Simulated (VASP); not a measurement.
# Zr8Si15 (an interface model) in VASP: further runs, part 2 of 2

VASP 6.6.1. The steps go on from the part before.

## Step 3: Single point, PBE

This run uses another cell than the first one, of 22.48 Å³/atom.

Contents of INCAR:

```
SYSTEM = Zr8Si15
PREC = Accurate
ENCUT = 520
EDIFF = 1E-6
ISMEAR = 0
SIGMA = 0.1
LREAL = Auto
LASPH = .True.
NELM = 80
ALGO = Normal
ISIF = 2
LWAVE = .False.
LCHARG = .False.
GGA = PE
NBANDS = 185
LUSENCCL = .False.
```

Contents of KPOINTS:

```
Automatic mesh
0
Gamma
  6 6 1
  0 0 0
```

Contents of POSCAR:

```
Zr8Si15
1.0
    6.6994692723      0.0000000000      0.0000000000
   -3.3497346361      5.8019105817      0.0000000000
    0.0000000000      0.0000000000     26.6031481093
Si Zr
30 16
Direct
   -0.3333333333      0.6666666667      0.0187947681
    0.3333333333      0.0000000000      0.0187947681
    0.0000000000      0.3333333333      0.0187947681
    0.3333333333      0.6666666667      0.0484732115
    0.0000000000      0.0000000000      0.0484732115
   -0.3333333333      0.3333333333      0.0484732115
   -0.6666666667      0.6666666667      0.1375085417
    0.0000000000      0.0000000000      0.1375085417
   -0.3333333333      0.3333333333      0.1375085417
    0.0000000000      0.6666666667      0.1671869851
   -0.3333333333      0.0000000000      0.1671869851
   -0.6666666667      0.3333333333      0.1671869851
   -1.0000000000      0.6666666667      0.2562223153
   -0.3333333333      0.0000000000      0.2562223153
   -0.6666666667      0.3333333333      0.2562223153
   -0.3333333333      0.6666666667      0.2859007587
   -0.6666666667      0.0000000000      0.2859007587
   -1.0000000000      0.3333333333      0.2859007587
   -1.3333333333      0.6666666667      0.3749360889
   -0.6666666667      0.0000000000      0.3749360889
   -1.0000000000      0.3333333333      0.3749360889
   -0.6666666667      0.6666666667      0.4046145323
   -1.0000000000      0.0000000000      0.4046145323
   -1.3333333333      0.3333333333      0.4046145323
   -1.6666666667      0.6666666667      0.4936498625
   -1.0000000000      0.0000000000      0.4936498625
   -1.3333333333      0.3333333333      0.4936498625
   -1.0000000000      0.6666666667      0.5233283059
   -1.3333333333      0.0000000000      0.5233283059
   -1.6666666667      0.3333333333      0.5233283059
   -1.6666666667      0.3333333333      0.6338415425
   -1.6666666667      0.8333333333      0.6338415425
   -1.1666666667      0.3333333333      0.6338415425
   -1.1666666667      0.8333333333      0.6338415425
   -1.5000000000      0.1666666667      0.7283287018
   -1.5000000000      0.6666666667      0.7283287018
   -1.0000000000      0.1666666667      0.7283287018
   -1.0000000000      0.6666666667      0.7283287018
   -1.6666666667      0.3333333333      0.8228158610
   -1.6666666667      0.8333333333      0.8228158610
   -1.1666666667      0.3333333333      0.8228158610
   -1.1666666667      0.8333333333      0.8228158610
   -1.5000000000      0.1666666667      0.9173030203
   -1.5000000000      0.6666666667      0.9173030203
   -1.0000000000      0.1666666667      0.9173030203
   -1.0000000000      0.6666666667      0.9173030203
```

Potentials or basis: VASP PAW PBE potentials, release 64 (Si, Zr_sv).

On the command line:

```bash
cat potpaw_PBE.64/Si/POTCAR potpaw_PBE.64/Zr_sv/POTCAR > POTCAR
mpirun -np 1 vasp_std > vasp.out
```

OUTCAR:

```text
SYSTEM = Zr8Si15
   PREC = Accurate
   ENCUT = 520
   EDIFF = 1E-6
   ISMEAR = 0
   LREAL = Auto
   LASPH = .True.
   NELM = 80
   ISIF = 2
   GGA = PE

 ion  position               nearest neighbor table
   1  0.667  0.667  0.019-   5 2.37   6 2.37   4 2.37  44 2.92  46 3.50
   2  0.333  0.000  0.019-   4 2.37   5 2.37   6 2.37  43 2.92  46 3.50
   3  0.000  0.333  0.019-   5 2.37   6 2.37   4 2.37  45 2.92  46 3.50
   4  0.333  0.667  0.048-   2 2.37   7 2.37   3 2.37   1 2.37
   5  0.000  0.000  0.048-   3 2.37   2 2.37   1 2.37   8 2.37
   6  0.667  0.333  0.048-   3 2.37   9 2.37   2 2.37   1 2.37
   7  0.333  0.667  0.138-  10 2.37   4 2.37  11 2.37  12 2.37
[... 1697 lines left out ...]
  in kB      -33.7789949    -33.7789949    -29.1240116     -0.0000003     -0.0000000     -0.0000000
  external PRESSURE =     -32.2273338 kB  Pullay stress =       0.0000000 kB

 VOLUME and BASIS-vectors are now :
 -----------------------------------------------------------------------------
  energy-cutoff  :      520.00
  volume of cell :     1034.06
      direct lattice vectors                 reciprocal lattice vectors
     6.699469272  0.000000000  0.000000000     0.149265555  0.086178508 -0.000000000
    -3.349734636  5.801910582  0.000000000     0.000000000  0.172357017  0.000000000
     0.000000000  0.000000000 26.603148109     0.000000000 -0.000000000  0.037589536

 POSITION                                       TOTAL-FORCE (eV/Angst)
 -----------------------------------------------------------------------------------
      2.23316      3.86794      0.50000         0.443899      0.001490     -0.965651
      2.23316      0.00000      0.50000        -0.220659     -0.385173     -0.965651
     -1.11658      1.93397      0.50000        -0.223240      0.383683     -0.965651
     -0.00000      3.86794      1.28954        -0.148238     -0.004520      0.071986
      0.00000      0.00000      1.28954         0.078033     -0.126118      0.071986
      3.34973      1.93397      1.28954         0.070205      0.130637      0.071986
[... 38 lines left out ...]
     -0.55829      0.96699     24.40315        -0.165508     -0.203456      0.201276
     -2.23316      3.86794     24.40315         0.000000     -0.000000      0.637068
 -----------------------------------------------------------------------------------
    total drift:                               -0.000018     -0.000006     -0.002461

  FREE ENERGIE OF THE ION-ELECTRON SYSTEM (eV)
  ---------------------------------------------------
  free  energy   TOTEN  =      -294.4947239743 eV

  energy  without entropy=     -294.3588325601  energy(sigma->0) =     -294.42677827
```

OSZICAR:

```text
N       E                     dE             d eps       ncg     rms          rms(c)
DAV:   1     0.253788017563E+04    0.25379E+04   -0.14482E+05  2960   0.153E+03
DAV:   2    -0.443135430851E+01   -0.25423E+04   -0.24682E+04  3280   0.397E+02
[... 16 lines left out ...]
DAV:  19    -0.294494730548E+03    0.22300E-03   -0.13557E-03  3808   0.102E-01    0.631E-02
DAV:  20    -0.294494732706E+03   -0.21577E-05   -0.20250E-04  4016   0.354E-02    0.611E-02
DAV:  21    -0.294494724793E+03    0.79127E-05   -0.21693E-05  3936   0.118E-02    0.458E-02
DAV:  22    -0.294494723116E+03    0.16769E-05   -0.34719E-05  3488   0.156E-02    0.196E-02
DAV:  23    -0.294494724537E+03   -0.14202E-05   -0.34083E-05  3432   0.146E-02    0.123E-02
DAV:  24    -0.294494723974E+03    0.56226E-06   -0.36669E-06  2800   0.484E-03
   1 F= -.29449472E+03 E0= -.29442678E+03  d E =-.135891E+00
```

It took 8.7 min on 1 × NVIDIA H100 80GB with 1 thread of AMD EPYC 7R13 (Zen 3), shared host; peak memory 2.4 GiB.

Results:

```yaml
Free_energy: -294.4947 eV
Pressure: -3.2 GPa
Largest_force: 1.199 eV/Å
Band_gap_on_the_k_mesh: zero (bands 156 and 157 overlap by 0.76 eV)
```

Forces in eV/Å, atoms in the order of the input:
```
Si   0.444  0.001 -0.966
Si  -0.221 -0.385 -0.966
Si  -0.223  0.384 -0.966
Si  -0.148 -0.005  0.072
Si   0.078 -0.126  0.072
Si   0.070  0.131  0.072
Si   0.120  0.007  0.133
Si  -0.066  0.101  0.133
Si  -0.054 -0.108  0.133
Si   0.000  0.000 -0.137
Si   0.000  0.000  0.007
Si   0.000  0.000 -0.001
Si   0.000  0.000  0.055
Si   0.000  0.000  0.027
Si   0.000  0.000  0.012
Si  -0.018 -0.013 -0.033
Si  -0.003  0.022 -0.033
Si   0.020 -0.009 -0.033
Si   0.011  0.010  0.038
Si   0.003 -0.014  0.038
Si  -0.014  0.004  0.038
Si  -0.030  0.069 -0.111
Si  -0.045 -0.060 -0.111
Si   0.075 -0.009 -0.111
Si  -0.002 -0.027  0.098
Si   0.025  0.012  0.098
Si  -0.023  0.015  0.098
Si   0.000  0.000  1.199
Si   0.000  0.000  1.169
Si   0.000  0.000  0.804
Zr   0.000  0.000 -0.115
Zr  -0.116 -0.199 -0.636
Zr  -0.114  0.201 -0.636
Zr   0.231 -0.001 -0.636
Zr   0.083 -0.106 -0.397
Zr   0.050  0.125 -0.397
Zr  -0.133 -0.019 -0.397
Zr   0.000  0.000 -0.560
Zr   0.000  0.000  0.275
Zr  -0.089  0.037  0.476
Zr   0.076  0.058  0.476
Zr   0.012 -0.095  0.476
Zr   0.259 -0.042  0.201
Zr  -0.093  0.245  0.201
Zr  -0.166 -0.203  0.201
Zr   0.000  0.000  0.637
```

Stress tensor (GPa, compression positive):
```
-3.38  0.00  0.00
 0.00 -3.38  0.00
 0.00  0.00 -2.91
```

Levels at points of the mesh, in eV from the Fermi level:
```csv
k point,band 152,band 153,band 154,band 155,band 156,band 157,band 158,band 159,band 160,band 161
"(0.00, 0.00, 0.00)",-0.05,0.23,0.27,0.27,0.51,0.53,0.53,0.59,0.59,0.60
"(0.50, 0.00, 0.00)",-0.46,-0.42,-0.34,-0.33,-0.28,-0.25,0.05,0.10,0.14,0.18
```
